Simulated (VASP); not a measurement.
# AlN (P6_3mc) in VASP: single point with r2SCAN

Aim: the single point of AlN with r2SCAN.

Program: VASP 6.6.1. These are calculated values, not measurements. Logs are shortened: lines on timing, memory, paths and dates and some standing lists are left out, and cuts for length are marked.

**Measured values to compare with.**

From “Structural and optical properties of self-assembled AlN nanowires grown on SiO2/Si substrates by molecular beam epitaxy”, 2024, arxiv:2402.00216, for a bulk crystal of AlN at 0 K: band gap 6.0343 eV (an exciton energy, a little under the gap).

The results are compared with them further down.

## 1. The cell of the first run

Symmetry: P6_3mc, No. 186, hexagonal system. The conventional cell has a = 3.107 Å, b = 3.107 Å, c = 4.979 Å, α = 90.00°, β = 90.00°, γ = 120.00°. Within 2.5 Å of Al (site symmetry 3m) lie 4 N at 1.89 to 1.90 Å. N (site symmetry 3m) has 4 Al at 1.89 to 1.90 Å within 2.5 Å.

## 2. Single point, r2SCAN

POSCAR reads:

```
AlN
1.0
    3.1066956632      0.0000000000      0.0000000000
   -1.5533478316      2.6904773662      0.0000000000
    0.0000000000      0.0000000000      4.9785179513
Al N
2 2
Direct
    0.3333333333      0.6666666667     -0.0008019551
    0.6666666667      0.3333333333      0.4991980449
    0.3333333333      0.6666666667      0.3808019551
    0.6666666667      0.3333333333      0.8808019551
```

INCAR.step1 reads:

```
SYSTEM = AlN
ALGO = Normal
EDIFF = 1E-5
ENCUT = 660
GGA = PE
GGA_COMPAT = .FALSE.
ISMEAR = 0
LASPH = .TRUE.
LCHARG = .FALSE.
LREAL = .FALSE.
LWAVE = .TRUE.
NBANDS = 16
NELM = 120
PREC = Accurate
SIGMA = 0.01
```

INCAR.step2 reads:

```
SYSTEM = AlN
ALGO = Normal
EDIFF = 1E-6
ENCUT = 660
GGA_COMPAT = .FALSE.
ISIF = 2
ISMEAR = 0
ISTART = 1
LASPH = .TRUE.
LCHARG = .FALSE.
LMIXTAU = .TRUE.
LREAL = .FALSE.
LWAVE = .FALSE.
METAGGA = R2SCAN
NBANDS = 16
NELM = 120
PREC = Accurate
SIGMA = 0.01
```

KPOINTS reads:

```
k-points
0
G
  8 8 4
  0 0 0
```

Potentials or basis: VASP PAW PBE potentials, release 64 (Al, N).

Started as:

```
$ cat potpaw_PBE.64/Al/POTCAR potpaw_PBE.64/N/POTCAR > POTCAR
$ cp INCAR.step1 INCAR
$ mpirun -np 1 vasp_std > vasp.out
$ cp INCAR.step2 INCAR
$ mpirun -np 1 vasp_std > vasp.out
```

OUTCAR:

```text
SYSTEM = AlN
   EDIFF = 1E-6
   ENCUT = 660
   ISIF = 2
   ISMEAR = 0
   ISTART = 1
   LASPH = .TRUE.
   LREAL = .FALSE.
   METAGGA = R2SCAN
   NELM = 120
   PREC = Accurate

 ion  position               nearest neighbor table
   1  0.333  0.667  0.999-   4 1.89   4 1.89   4 1.89   3 1.90   2 3.07   2 3.07   2 3.07   2 3.07
                             2 3.07   2 3.07
   2  0.667  0.333  0.499-   3 1.89   3 1.89   3 1.89   4 1.90   1 3.07   1 3.07   1 3.07   1 3.07
                             1 3.07   1 3.07
   3  0.333  0.667  0.381-   2 1.89   2 1.89   2 1.89   1 1.90
   4  0.667  0.333  0.881-   1 1.89   1 1.89   1 1.89   2 1.90

  LATTYP: Found a hexagonal cell.
 ALAT       =     3.1066956632
 C/A-ratio  =     1.6025122803

  Lattice vectors:

 A1 = (   3.1066956632,   0.0000000000,   0.0000000000)
 A2 = (  -1.5533478316,   2.6904773662,   0.0000000000)
 A3 = (   0.0000000000,   0.0000000000,   4.9785179513)

Analysis of symmetry for initial positions (statically):
=====================================================================
 Subroutine PRICEL returns:
 Original cell was already a primitive cell.

 Routine SETGRP: Setting up the symmetry group for a
 hexagonal supercell.

 Subroutine GETGRP returns: Found 12 space group operations
 (whereof  6 operations were pure point group operations)
 out of a pool of 24 trial point group operations.

The static configuration has the point symmetry C_3v.
 The point group associated with its full space group is C_6v.

Analysis of symmetry for dynamics (positions and initial velocities):
=====================================================================
 Subroutine PRICEL returns:
 Original cell was already a primitive cell.

 Routine SETGRP: Setting up the symmetry group for a
 hexagonal supercell.

 Subroutine GETGRP returns: Found 12 space group operations
 (whereof  6 operations were pure point group operations)
 out of a pool of 24 trial point group operations.

The dynamic configuration has the point symmetry C_3v.
 The point group associated with its full space group is C_6v.

 Subroutine INISYM returns: Found 12 space group operations
 (whereof  6 operations are pure point group operations),
 and found     1 'primitive' translations

----------------------------------------------------------------------------------------

                                     Primitive cell

  volume of cell :      41.6129

  direct lattice vectors                    reciprocal lattice vectors
     3.106695663  0.000000000  0.000000000     0.321885408  0.185840627  0.000000000
[... 95 lines left out ...]
   NFREE  =      0    steps in history (QN), initial steepest desc. (CG)
   ISIF   =      2    stress and relaxation
   ISYM   =      2    0-nonsym 1-usesym 2-fastsym
   POTIM  = 0.5000    time-step for ionic-motion
   TEBEG  =    0.0;   TEEND  =   0.0 temperature during run
   PSTRESS=    0.0 pullay stress
   NELECT =      16.0000    total number of electrons
   NUPDOWN=      -1.0000    fix difference up-down
   EMIN   =  10.00;   EMAX   =-10.00  energy-range for DOS
   EFERMI =   0.00;   METHOD = LEGACY
   ISMEAR =     0;   SIGMA  =   0.01  broadening in eV -4-tet -1-fermi 0-gaus
   EFERMI_NEDOS =   21; number of points for ismear=-14 and -15
   IALGO  =     38    algorithm
   IMIX   =      4    mixing-type and parameters
     AMIX     =   0.40;   BMIX     =  1.00
     AMIX_MAG =   1.60;   BMIX_MAG =  1.00
  volume/ion in A,a.u.               =      10.40        70.20
  Fermi-wavevector in a.u.,A,eV,Ry     =   1.190434  2.249595 19.281278  1.417134
  Thomas-Fermi vector in A             =   2.326519
   LORBIT       =      0    0 simple, 1 ext, 2 COOP (PROOUT), +10 PAW based schemes
   METAGGA = R2SCAN    functional components
   LHFCALC =     F    Hartree Fock is set to
   AEXX    =    0.0000 exact exchange contribution
   IVDW    =     0    specifies the selected vdW correction
   LEPSILON=     F    determine dielectric tensor
   LRPA    =     F    only Hartree local field effects (RPA)
 non-spin polarized calculation
 Gauss-broadening in eV      SIGMA  =   0.01
  energy-cutoff  :      660.00
  volume of cell :       41.61
 maximum number of plane-waves:      1641
 NGX is ok and might be reduce to    28

 number of electron      16.0000001 magnetization

 Free energy of the ion-electron system (eV)
  ---------------------------------------------------
  ext. energy  EPLUGINS =         0.00000000
  ---------------------------------------------------
  free energy    TOTEN  =       -38.45429226 eV

  energy without entropy =      -38.45429226  energy(sigma->0) =      -38.45429226

 E-fermi :   5.9805     XC(G=0): -11.4168

 val. band max:        5.9184006903   @ k =   0.0000   0.0000   0.0000
 cond. band min:      10.8381042417   @ k =   0.0000   0.0000   0.0000
 fundamental gap:      4.9197035514
 Fermi energy:         5.9805475833

 k-point     1 :       0.0000    0.0000    0.0000
  band No.  band energies     occupation
      1     -10.0630      2.00000
      2      -7.9411      2.00000
      3      -0.1512      2.00000
      4       5.0336      2.00000
      5       5.0336      2.00000
      6       5.6942      2.00000
[... 433 lines left out ...]
      3       0.7610      2.00000
      4       0.7610      2.00000
      5       4.3984      2.00000
      6       4.3984      2.00000
[... 8 lines left out ...]
     15      20.1444      0.00000
     16      20.1444      0.00000

 [... further k-points ...]

------------------------ aborting loop because EDIFF is reached ----------------------------------------

  FORCE on cell =-STRESS in cart. coord.  units (eV):
  Direction    XX          YY          ZZ          XY          YZ          ZX
  --------------------------------------------------------------------------------------
  -------------------------------------------------------------------------------------
  Total       -0.0910466     -0.0910466     -0.0924353      0.0000000      0.0000000      0.0000000
  in kB       -3.5054701     -3.5054701     -3.5589375      0.0000000      0.0000000      0.0000000
  external PRESSURE =      -3.5232926 kB  Pullay stress =       0.0000000 kB

 VOLUME and BASIS-vectors are now :
 -----------------------------------------------------------------------------
  energy-cutoff  :      660.00
  volume of cell :       41.61
      direct lattice vectors                 reciprocal lattice vectors
     3.106695663  0.000000000  0.000000000     0.321885408  0.185840627  0.000000000
    -1.553347832  2.690477366  0.000000000     0.000000000  0.371681254  0.000000000
     0.000000000  0.000000000  4.978517951     0.000000000  0.000000000  0.200862990

 POSITION                                       TOTAL-FORCE (eV/Angst)
 -----------------------------------------------------------------------------------
     -0.00000      1.79365      4.97453         0.000000     -0.000000      0.001618
      1.55335      0.89683      2.48527        -0.000000     -0.000000      0.001618
     -0.00000      1.79365      1.89583         0.000000     -0.000000     -0.001618
      1.55335      0.89683      4.38509        -0.000000      0.000000     -0.001618
 -----------------------------------------------------------------------------------
    total drift:                               -0.000000      0.000000      0.013559

  FREE ENERGIE OF THE ION-ELECTRON SYSTEM (eV)
  ---------------------------------------------------
  free  energy   TOTEN  =       -38.4542922634 eV

  energy  without entropy=      -38.4542922634  energy(sigma->0) =      -38.45429226
```

OUTCAR.step1:

```text
SYSTEM = AlN
   EDIFF = 1E-5
   ENCUT = 660
   GGA = PE
   ISMEAR = 0
   LASPH = .TRUE.
   LREAL = .FALSE.
   NELM = 120
[... 688 lines left out ...]
      1.55335      0.89683      2.48527        -0.000000     -0.000000     -0.008518
     -0.00000      1.79365      1.89583        -0.000000     -0.000000      0.008518
      1.55335      0.89683      4.38509         0.000000     -0.000000      0.008518
 -----------------------------------------------------------------------------------
    total drift:                               -0.000000      0.000000     -0.000612

  FREE ENERGIE OF THE ION-ELECTRON SYSTEM (eV)
  ---------------------------------------------------
  free  energy   TOTEN  =       -29.7748728543 eV

  energy  without entropy=      -29.7748728543  energy(sigma->0) =      -29.77487285
```

OSZICAR.step1:

```text
N       E                     dE             d eps       ncg     rms          rms(c)
DAV:   1     0.490736344612E+02    0.49074E+02   -0.82332E+03   960   0.107E+03
DAV:   2    -0.302115978275E+02   -0.79285E+02   -0.73299E+02  1312   0.225E+02
DAV:   3    -0.345123645945E+02   -0.43008E+01   -0.42865E+01  1296   0.562E+01
DAV:   4    -0.345409169715E+02   -0.28552E-01   -0.28550E-01  1120   0.491E+00
DAV:   5    -0.345412958620E+02   -0.37889E-03   -0.37889E-03  1264   0.566E-01    0.122E+01
DAV:   6    -0.297546982662E+02    0.47866E+01   -0.10662E+01  1208   0.259E+01    0.411E+00
DAV:   7    -0.297868234900E+02   -0.32125E-01   -0.76652E-01  1024   0.617E+00    0.293E+00
DAV:   8    -0.297795793005E+02    0.72442E-02   -0.62093E-02  1112   0.254E+00    0.575E-01
DAV:   9    -0.297743517535E+02    0.52275E-02   -0.11782E-02  1320   0.856E-01    0.249E-01
DAV:  10    -0.297750140227E+02   -0.66227E-03   -0.27489E-03  1072   0.347E-01    0.155E-01
DAV:  11    -0.297748690309E+02    0.14499E-03   -0.32941E-04  1144   0.150E-01    0.337E-02
DAV:  12    -0.297748728543E+02   -0.38235E-05   -0.18200E-05  1032   0.330E-02
   1 F= -.29774873E+02 E0= -.29774873E+02  d E =-.904983E-59
```

It took 1.8 min on 1 thread of Intel Xeon (Emerald Rapids), shared host; peak memory 0.19 GiB.

Results:

```
Free energy            : -38.4543 eV
Pressure               : -0.4 GPa
Band gap on the k mesh : 4.92 eV
```

Caveat: the PAW data sets were made with another functional, which shifts forces and pressure a little.

## 3. How close it comes

Step 2. A measured gap of AlN is 6.0343 eV (an exciton energy, a little under the gap; 0 K; quoted in “Structural and optical properties of self-assembled AlN nanowires grown on SiO2/Si substrates by molecular beam epitaxy”, 2024, arxiv:2402.00216); the calculated 4.92 eV misses it by -1.11 eV. 2 values of this kind are on record (6.034 to 6.0343 eV); this one was drawn at random. The value is that of r2SCAN, without temperature or zero-point motion.
